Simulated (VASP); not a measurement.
# CuPd (Pm-3m) in VASP: further runs

CuPd is run at these levels: LDA; tasks: relaxation of cell and atoms, single point.

All numbers are computed with VASP 6.6.1; they aren't measurements. Logs are shortened: lines on timing, memory, paths and dates and some standing lists are left out, and cuts for length are marked.

## Step 1: The cell of the first run

The structure is cubic, space group Pm-3m (No. 221). Conventional cell: a = 2.930 Å, b = 2.930 Å, c = 2.930 Å, α = 90.00°, β = 90.00°, γ = 90.00°. Within 3.3 Å of Cu (site symmetry m-3m) lie 8 Pd at 2.54 Å and 6 Cu at 2.93 Å. Within 3.3 Å of Pd (site symmetry m-3m) lie 8 Cu at 2.54 Å and 6 Pd at 2.93 Å.

## Step 2: Relaxation of cell and atoms, LDA

INCAR

```
SYSTEM = CuPd
ALGO = Normal
EDIFF = 1E-7
EDIFFG = -0.001
ENCUT = 600
GGA_COMPAT = .FALSE.
IBRION = 2
ISIF = 3
ISMEAR = -1
LASPH = .TRUE.
LCHARG = .FALSE.
LREAL = .FALSE.
LWAVE = .FALSE.
NELM = 120
NELMIN = 4
NSW = 80
PREC = Accurate
SIGMA = 0.15
```

KPOINTS

```
k-points
0
G
  14 14 14
  0 0 0
```

POSCAR

```
CuPd
1.0
    2.9298401430      0.0000000000      0.0000000000
    0.0000000000      2.9298401430      0.0000000000
    0.0000000000      0.0000000000      2.9298401430
Cu Pd
1 1
Direct
    0.0000000000      0.0000000000      0.0000000000
    0.5000000000      0.5000000000      0.5000000000
```

Potentials or basis: VASP PAW LDA potentials, release 64 (Cu, Pd).

On the command line:

```bash
$ cat potpaw_LDA.64/Cu/POTCAR potpaw_LDA.64/Pd/POTCAR > POTCAR
$ mpirun -np 1 vasp_std > vasp.out
```

OUTCAR:

```text
SYSTEM = CuPd
   EDIFF = 1E-7
   EDIFFG = -0.001
   ENCUT = 600
   IBRION = 2
   ISIF = 3
   ISMEAR = -1
   LASPH = .TRUE.
   LREAL = .FALSE.
   NELM = 120
   NELMIN = 4
   NSW = 80
   PREC = Accurate

 ion  position               nearest neighbor table
   1  0.000  0.000  0.000-   2 2.54   2 2.54   2 2.54   2 2.54   2 2.54   2 2.54   2 2.54   2 2.54

   2  0.500  0.500  0.500-   1 2.54   1 2.54   1 2.54   1 2.54   1 2.54   1 2.54   1 2.54   1 2.54

  LATTYP: Found a simple cubic cell.
 ALAT       =     2.9298401430

  Lattice vectors:

 A1 = (   2.9298401430,   0.0000000000,   0.0000000000)
 A2 = (   0.0000000000,   2.9298401430,   0.0000000000)
 A3 = (   0.0000000000,   0.0000000000,   2.9298401430)

Analysis of symmetry for initial positions (statically):
=====================================================================
 Subroutine PRICEL returns:
 Original cell was already a primitive cell.

 Routine SETGRP: Setting up the symmetry group for a
 simple cubic supercell.

 Subroutine GETGRP returns: Found 48 space group operations
 (whereof 48 operations were pure point group operations)
 out of a pool of 48 trial point group operations.

The static configuration has the point symmetry O_h .

Analysis of symmetry for dynamics (positions and initial velocities):
=====================================================================
 Subroutine PRICEL returns:
 Original cell was already a primitive cell.

 Routine SETGRP: Setting up the symmetry group for a
 simple cubic supercell.

 Subroutine GETGRP returns: Found 48 space group operations
 (whereof 48 operations were pure point group operations)
 out of a pool of 48 trial point group operations.

The dynamic configuration has the point symmetry O_h .

 Subroutine INISYM returns: Found 48 space group operations
 (whereof 48 operations are pure point group operations),
 and found     1 'primitive' translations

----------------------------------------------------------------------------------------

                                     Primitive cell

  volume of cell :      25.1496

  direct lattice vectors                    reciprocal lattice vectors
     2.929840143  0.000000000  0.000000000     0.341315550  0.000000000  0.000000000
     0.000000000  2.929840143  0.000000000     0.000000000  0.341315550  0.000000000
     0.000000000  0.000000000  2.929840143     0.000000000  0.000000000  0.341315550

  length of vectors
     2.929840143  2.929840143  2.929840143     0.341315550  0.341315550  0.341315550

  position of ions in fractional coordinates (direct lattice)
     0.000000000  0.000000000  0.000000000
[... 102 lines left out ...]
   LORBIT       =      0    0 simple, 1 ext, 2 COOP (PROOUT), +10 PAW based schemes
   GGA     = CA    functional components
   LHFCALC =     F    Hartree Fock is set to
   AEXX    =    0.0000 exact exchange contribution
   IVDW    =     0    specifies the selected vdW correction
   LEPSILON=     F    determine dielectric tensor
   LRPA    =     F    only Hartree local field effects (RPA)
 conjugate gradient relaxation of ions
 non-spin polarized calculation
  energy-cutoff  :      600.00
  volume of cell :       25.15
 maximum number of plane-waves:       861
 NGX is ok and might be reduce to    24

--------------------------------------- Ionic step        1  -------------------------------------------

 number of electron      21.0000001 magnetization

 Free energy of the ion-electron system (eV)
  ---------------------------------------------------
  ext. energy  EPLUGINS =         0.00000000
  ---------------------------------------------------
  free energy    TOTEN  =       -11.47488398 eV

  energy without entropy =      -11.37610957  energy(sigma->0) =      -11.42549677

------------------------ aborting loop because EDIFF is reached ----------------------------------------

  FORCE on cell =-STRESS in cart. coord.  units (eV):
  Direction    XX          YY          ZZ          XY          YZ          ZX
  --------------------------------------------------------------------------------------
  -------------------------------------------------------------------------------------
  Total        0.1221153      0.1221153      0.1221153     -0.0000000     -0.0000000     -0.0000000
  in kB        7.7794515      7.7794515      7.7794515     -0.0000000     -0.0000000     -0.0000000
  external PRESSURE =       7.7794515 kB  Pullay stress =       0.0000000 kB
[... 59 lines left out ...]
--------------------------------------- Ionic step        3  -------------------------------------------

 number of electron      21.0000002 magnetization

 Free energy of the ion-electron system (eV)
  ---------------------------------------------------
  ext. energy  EPLUGINS =         0.00000000
  ---------------------------------------------------
  free energy    TOTEN  =       -11.47508621 eV

  energy without entropy =      -11.37611467  energy(sigma->0) =      -11.42560044

 E-fermi :   9.0811     XC(G=0): -13.6311

 val. band max:        9.0192303395   @ k =   0.3571   0.2143   0.2143
 cond. band min:       9.1699691627   @ k =   0.5000   0.2857   0.0000
 fundamental gap:      0.1507388232
 Fermi energy:         9.0811025830

 k-point     1 :       0.0000    0.0000    0.0000
  band No.  band energies     occupation
      1       0.7667      2.00000
      2       4.0391      2.00000
      3       4.0391      2.00000
      4       6.2994      2.00000
      5       6.2994      2.00000
      6       6.2994      2.00000
      7       7.7525      1.99972
      8       7.7525      1.99972
      9       8.8223      1.69759
     10       8.8223      1.69759
     11       8.8223      1.69759
     12      18.0841      0.00000
     13      18.0841      0.00000
     14      18.0841      0.00000
[... 377 lines left out ...]
      1       3.4361      2.00000
      2       4.6333      2.00000
      3       5.5816      2.00000
      4       5.7546      2.00000
      5       6.3776      2.00000
      6       6.3812      2.00000
      7       7.2111      1.99999
      8       7.3849      1.99998
      9       7.7710      1.99968
     10       8.0816      1.99745
     11       8.7469      1.80548
     12      12.2337      0.00000
     13      17.9727      0.00000
     14      22.7497      0.00000

 [... further k-points ...]

------------------------ aborting loop because EDIFF is reached ----------------------------------------

  FORCE on cell =-STRESS in cart. coord.  units (eV):
  Direction    XX          YY          ZZ          XY          YZ          ZX
  --------------------------------------------------------------------------------------
  -------------------------------------------------------------------------------------
  Total        0.0014489      0.0014489      0.0014489      0.0000000      0.0000000      0.0000000
  in kB        0.0919823      0.0919823      0.0919823      0.0000000      0.0000000      0.0000000
  external PRESSURE =       0.0919823 kB  Pullay stress =       0.0000000 kB
[... 17 lines left out ...]
  FREE ENERGIE OF THE ION-ELECTRON SYSTEM (eV)
  ---------------------------------------------------
  free  energy   TOTEN  =       -11.4750862100 eV

  energy  without entropy=      -11.3761146742  energy(sigma->0) =      -11.42560044

 reached required accuracy - stopping structural energy minimisation
```

OSZICAR:

```text
N       E                     dE             d eps       ncg     rms          rms(c)
DAV:   1     0.129239100032E+03    0.12924E+03   -0.11554E+04  3544   0.244E+03
DAV:   2    -0.763469767182E+01   -0.13687E+03   -0.13072E+03  3450   0.360E+02
DAV:   3    -0.128828758905E+02   -0.52482E+01   -0.50572E+01  4064   0.840E+01
[... 27 lines left out ...]
DAV:   4    -0.114752087796E+02    0.11221E-02   -0.28179E-03  4274   0.276E+00    0.106E-01
DAV:   5    -0.114750955919E+02    0.11319E-03   -0.43554E-04  5100   0.729E-01    0.254E-02
DAV:   6    -0.114750864579E+02    0.91339E-05   -0.63202E-05  5052   0.179E-01    0.433E-03
DAV:   7    -0.114750862689E+02    0.18898E-06   -0.12000E-06  4938   0.223E-02    0.175E-03
DAV:   8    -0.114750862100E+02    0.58977E-07   -0.38828E-08  1824   0.773E-03
   3 F= -.11475086E+02 E0= -.11425600E+02  d E =-.202231E-03
```

CONTCAR:

```text
CuPd
   1.00000000000000
     2.9332541616114689   -0.0000000000000000   -0.0000000000000000
    -0.0000000000000000    2.9332541616114689   -0.0000000000000000
     0.0000000000000000   -0.0000000000000000    2.9332541616114689
  Cu              Pd
     1     1
Direct
     0.0000000000000000    0.0000000000000000    0.0000000000000000
     0.5000000000000000    0.5000000000000000    0.5000000000000000

  0.00000000E+00  0.00000000E+00  0.00000000E+00
  0.00000000E+00  0.00000000E+00  0.00000000E+00
```

It took 65 s on 1 thread of Intel Xeon 8481C, shared host; peak memory 0.18 GiB.

Results:

```
Free energy                           : -11.4751 eV
Relaxed volume                        : 12.62 Å³/atom
Relaxed cell                          : a = 2.933 Å, b = 2.933 Å, c = 2.933 Å, α = 90.00°, β = 90.00°, γ = 90.00°
Space group after relaxing (to 0.1 Å) : Pm-3m (No. 221)
Energy gained by relaxing             : 0.1 meV/atom
Ionic steps                           : 3
Pressure after relaxing               : 0.0 GPa
Band gap on the k mesh                : zero (an odd number of electrons rules out a gap without spin polarisation)
```

Step by step:
| step | energy change (eV) | largest force (eV/Å) | pressure (GPa) | volume (Å³) |
| --- | --- | --- | --- | --- |
| 1 | 0.0000 | 0.0000 | 0.78 | 25.15 |
| 2 | 0.0002 | 0.0000 | -1.05 | 25.37 |
| 3 | -0.0002 | 0.0000 | 0.01 | 25.24 |

Final structure:
```cif
data_structure
_symmetry_space_group_name_H-M 'P 1'
_symmetry_Int_Tables_number 1
_cell_length_a 2.9333
_cell_length_b 2.9333
_cell_length_c 2.9333
_cell_angle_alpha 90.000
_cell_angle_beta 90.000
_cell_angle_gamma 90.000
_cell_volume 25.24
loop_
_atom_site_label
_atom_site_type_symbol
_atom_site_fract_x
_atom_site_fract_y
_atom_site_fract_z
_atom_site_occupancy
Cu1 Cu 0.00000 0.00000 0.00000 1
Pd1 Pd 0.50000 0.50000 0.50000 1
```

Levels at points of the mesh, in eV from the Fermi level:
```tsv
k point	band 9	band 10	band 11	band 12	band 13	band 14
(0.00, 0.00, 0.00)	-0.26	-0.26	-0.26	9.00	9.00	9.00
(0.50, 0.00, 0.00)	-1.89	-1.22	-0.79	1.07	14.83	16.34
(0.50, 0.50, 0.00)	-0.10	-0.10	0.63	0.63	7.09	7.14
(0.50, 0.50, 0.50)	-0.31	-0.31	6.49	8.06	8.06	8.06
```

## Step 3: Single point, LDA

INCAR

```
SYSTEM = CuPd
PREC = Accurate
ENCUT = 600
EDIFF = 1E-6
ISMEAR = 0
SIGMA = 0.1
LREAL = .FALSE.
LASPH = .TRUE.
NELM = 120
ALGO = Normal
ISIF = 2
LWAVE = .FALSE.
LCHARG = .FALSE.
NBANDS = 18
GGA_COMPAT = .FALSE.
```

KPOINTS

```
Automatic mesh
0
G
  14 14 14
  0 0 0
```

POSCAR

```
CuPd
1.0
    2.9298401423      0.0000000000      0.0000000000
    0.0000000000      2.9298401423      0.0000000000
    0.0000000000      0.0000000000      2.9298401423
Cu Pd
1 1
Direct
    0.0000000000      0.0000000000      0.0000000000
    0.5000000000      0.5000000000      0.5000000000
```

Potentials or basis: VASP PAW LDA potentials, release 64 (Cu, Pd).

On the command line:

```bash
$ cat potpaw_LDA.64/Cu/POTCAR potpaw_LDA.64/Pd/POTCAR > POTCAR
$ mpirun -np 1 vasp_std > vasp.out
```

Wall time 45 s (1 thread of Intel Xeon 8481C, shared host); peak memory 0.18 GiB.

It converged, with:

```yaml
Free_energy: -11.4257 eV
Pressure: 0.6 GPa
Band_gap_on_the_k_mesh: zero (an odd number of electrons rules out a gap without spin polarisation)
```

Levels at points of the mesh, in eV from the Fermi level:
```
           k point  band 8  band 9  band 10  band 11  band 12  band 13
(0.00, 0.00, 0.00)   -1.18   -0.10    -0.10    -0.10     9.16     9.16
(0.50, 0.00, 0.00)   -2.15   -1.76    -1.05    -0.65     1.24    14.98
(0.50, 0.50, 0.00)   -0.20    0.06     0.06     0.77     0.77     7.27
(0.50, 0.50, 0.50)   -1.34   -0.14    -0.14     6.65     8.22     8.22
```

## Step 4: Single point, LDA

This run uses another cell than the first one, of 12.62 Å³/atom.

INCAR

```
PREC = Accurate
ENCUT = 600
EDIFF = 1E-6
ISMEAR = 0
SIGMA = 0.1
LREAL = F
LASPH = T
NELM = 120
ALGO = Normal
ISIF = 2
LWAVE = F
LCHARG = F
NBANDS = 18
GGA_COMPAT = F
```

KPOINTS

```
Automatic mesh
0
Gamma
  6 6 6
```

POSCAR

```
CuPd
1.0
    2.9329858416      0.0000000000      0.0000000000
    0.0000000000      2.9329858416      0.0000000000
    0.0000000000      0.0000000000      2.9329858416
Cu Pd
1 1
Direct
    0.0000000000      0.0000000000      0.0000000000
    0.5000000000      0.5000000000      0.5000000000
```

Potentials or basis: VASP PAW LDA potentials, release 64 (Cu, Pd).

On the command line:

```bash
$ cat potpaw_LDA.64/Cu/POTCAR potpaw_LDA.64/Pd/POTCAR > POTCAR
$ mpirun -np 1 vasp_std > vasp.out
```

OUTCAR:

```text
PREC = Accurate
   ENCUT = 600
   EDIFF = 1E-6
   ISMEAR = 0
   LREAL = F
   LASPH = T
   NELM = 120
   ISIF = 2

 ion  position               nearest neighbor table
   1  0.000  0.000  0.000-   2 2.54   2 2.54   2 2.54   2 2.54   2 2.54   2 2.54   2 2.54   2 2.54

   2  0.500  0.500  0.500-   1 2.54   1 2.54   1 2.54   1 2.54   1 2.54   1 2.54   1 2.54   1 2.54

  LATTYP: Found a simple cubic cell.
 ALAT       =     2.9329858416

[... 601 lines left out ...]
     18      20.6001      0.00000

------------------------ aborting loop because EDIFF is reached ----------------------------------------

  FORCE on cell =-STRESS in cart. coord.  units (eV):
  Direction    XX          YY          ZZ          XY          YZ          ZX
  --------------------------------------------------------------------------------------
  -------------------------------------------------------------------------------------
  Total        0.0956989      0.0956989      0.0956989      0.0000000     -0.0000000      0.0000000
  in kB        6.0769801      6.0769801      6.0769801      0.0000000     -0.0000000      0.0000000
  external PRESSURE =       6.0769801 kB  Pullay stress =       0.0000000 kB

 VOLUME and BASIS-vectors are now :
 -----------------------------------------------------------------------------
  energy-cutoff  :      600.00
  volume of cell :       25.23
      direct lattice vectors                 reciprocal lattice vectors
     2.932985842  0.000000000  0.000000000     0.340949481  0.000000000  0.000000000
     0.000000000  2.932985842  0.000000000     0.000000000  0.340949481  0.000000000
     0.000000000  0.000000000  2.932985842     0.000000000  0.000000000  0.340949481

 POSITION                                       TOTAL-FORCE (eV/Angst)
 -----------------------------------------------------------------------------------
      0.00000      0.00000      0.00000         0.000000      0.000000      0.000000
      1.46649      1.46649      1.46649         0.000000      0.000000      0.000000
 -----------------------------------------------------------------------------------
    total drift:                                0.000000      0.000000     -0.000000

  FREE ENERGIE OF THE ION-ELECTRON SYSTEM (eV)
  ---------------------------------------------------
  free  energy   TOTEN  =       -11.4263727411 eV

  energy  without entropy=      -11.4254884639  energy(sigma->0) =      -11.42593060
```

stdout:

```text
POSCAR found type information on POSCAR CuPd
 POSCAR found :  2 types and       2 ions
 scaLAPACK will be used
 LDA part: xc-table for (Slater(with rela. corr.)+CA(PZ))
 , standard interpolation
 POSCAR, INCAR and KPOINTS ok, starting setup
 FFT: planning ... GRIDC
 FFT: planning ... GRID_SOFT
 FFT: planning ... GRID
 WAVECAR not read
 entering main loop
```

Run time: 4.7 s. Hardware: 1 thread of Intel Xeon 8481C, shared host; peak memory 0.13 GiB.

Results:

```
Free energy            : -11.4264 eV
Pressure               : 0.6 GPa
Band gap on the k mesh : zero (an odd number of electrons rules out a gap without spin polarisation)
```

Levels at points of the mesh, in eV from the Fermi level:
```
           k point  band 8  band 9  band 10  band 11  band 12  band 13
(0.00, 0.00, 0.00)   -1.37   -0.29    -0.29    -0.29     8.91     8.91
(0.50, 0.00, 0.00)   -2.32   -1.92    -1.26    -0.84     1.01    14.74
(0.50, 0.50, 0.00)   -0.42   -0.13    -0.13     0.53     0.53     7.02
(0.50, 0.50, 0.50)   -1.51   -0.36    -0.36     6.39     7.98     7.98
```

## Step 5: Summary

| task | cell | k mesh | smearing | gap on the mesh (eV) | pressure (GPa) |
| --- | --- | --- | --- | --- | --- |
| relaxation of cell and atoms | relaxed from a = 2.930 Å, 2 atoms | 14 × 14 × 14 | fermi-dirac 0.15 eV | none | 0.0 |
| single point | a = 2.930 Å, 2 atoms | 14 × 14 × 14 | gaussian 0.1 eV | none | 0.6 |
| single point | a = 2.933 Å, 2 atoms | 6 × 6 × 6 | gaussian 0.1 eV | none | 0.6 |

Alike in all rows: level LDA; potentials or basis VASP PAW LDA potentials, release 64 (Cu, Pd); no spin polarisation; cutoff (eV) 600.

Total energies depend on the potentials used, so only differences within one code and one set of settings carry meaning.

The gap in the log of VASP goes by the Fermi energy; the results here count the filled bands.